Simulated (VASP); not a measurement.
Crystal: Pb.

```
Pb
1.0
     0.00000    2.52123    2.52123
     2.52123    0.00000    2.52123
     2.52123    2.52123    0.00000
Pb
1
Direct
  0.00000 0.00000 0.00000
```

Base run:

- Program: VASP 6.6.1
- Functional: r2SCAN
- Potentials or basis: VASP PAW PBE potentials, release 64 (Pb_d)
- Cutoff: 550 eV
- k mesh: 14 × 14 × 14
- Occupations: gaussian, width 0.05 eV
- Spin: no spin polarisation

Its results: band gap on the k mesh zero (bands 7 and 8 overlap by 8.75 eV); pressure -1.1 GPa.

Q: The run is repeated on the same cell with these changes: functional from r2SCAN to PBE; cutoff from 550 eV to 500 eV; k mesh from 14 × 14 × 14 to 8 × 8 × 8. What comes out?

A: Band gap on the k mesh zero (bands 7 and 8 overlap by 8.25 eV); pressure 0.0 GPa.

Several settings changed at once.

Caveats: spin-orbit coupling is left out, which moves the levels of the heavy elements; the PAW data sets were made with another functional, which shifts forces and pressure a little (at least some runs).

Wall time of the runs: PBE single point, 12 s; r2SCAN single point, 2.4 min. They ran on one MPI rank of Intel Xeon 8481C. Launch command: `mpirun -np 1 vasp_std > vasp.out`. The times give a sense of scale, and aren't a controlled comparison. The hosts were shared with other jobs.
